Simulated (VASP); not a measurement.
Here is a VASP 6.6.1 calculation.

Contents of INCAR:

```
ALGO     = Normal         # electronic algorithm
EDIFF    = 1E-6           # SCF threshold, eV
ENCUT    = 600            # plane-wave cutoff, eV
GGA      = PE             # functional
GGA_COMPAT= False        
ISIF     = 2              # what is computed and relaxed
ISMEAR   = -1             # smearing method
ISPIN    = 2              # spin polarisation
LASPH    = True           # aspherical terms in the spheres
LCHARG   = False          # write CHGCAR
LMAXMIX  = 4              # l up to which the mixer works
LORBIT   = 11             # projections on sites
LREAL    = False          # projectors in reciprocal space
LWAVE    = False          # write WAVECAR
MAGMOM   = -0.8           # initial moments
NBANDS   = 15             # bands
NELM     = 200            # most SCF steps
PREC     = Accurate       # precision mode
SIGMA    = 0.1            # smearing width, eV
```

Contents of KPOINTS:

```
k-points
0
Gamma
  8 8 8
```

POSCAR

```
Ni
1.0
    0.0000000000      1.7115700000      1.7115700000
    1.7115700000      0.0000000000      1.7115700000
    1.7115700000      1.7115700000      0.0000000000
Ni
1
Direct
    0.0000000000      0.0000000000      0.0000000000
```

Potentials or basis: VASP PAW PBE potentials, release 64 (Ni).

The run is started by

```bash
$ cat potpaw_PBE.64/Ni/POTCAR > POTCAR
$ mpirun -np 1 vasp_std > vasp.out
```

(1) What does it give for the pressure?

(2) Estimate the net moment.

Results:

(1) 20.4 GPa.

(2) -0.69 μB per cell.

Caveat: the k points lie up to 0.40 Å⁻¹ apart.

The PBE single point behind this took 8.9 s (wall time) on one MPI rank of Intel Xeon (Emerald Rapids). The host was shared, so the time is rough.
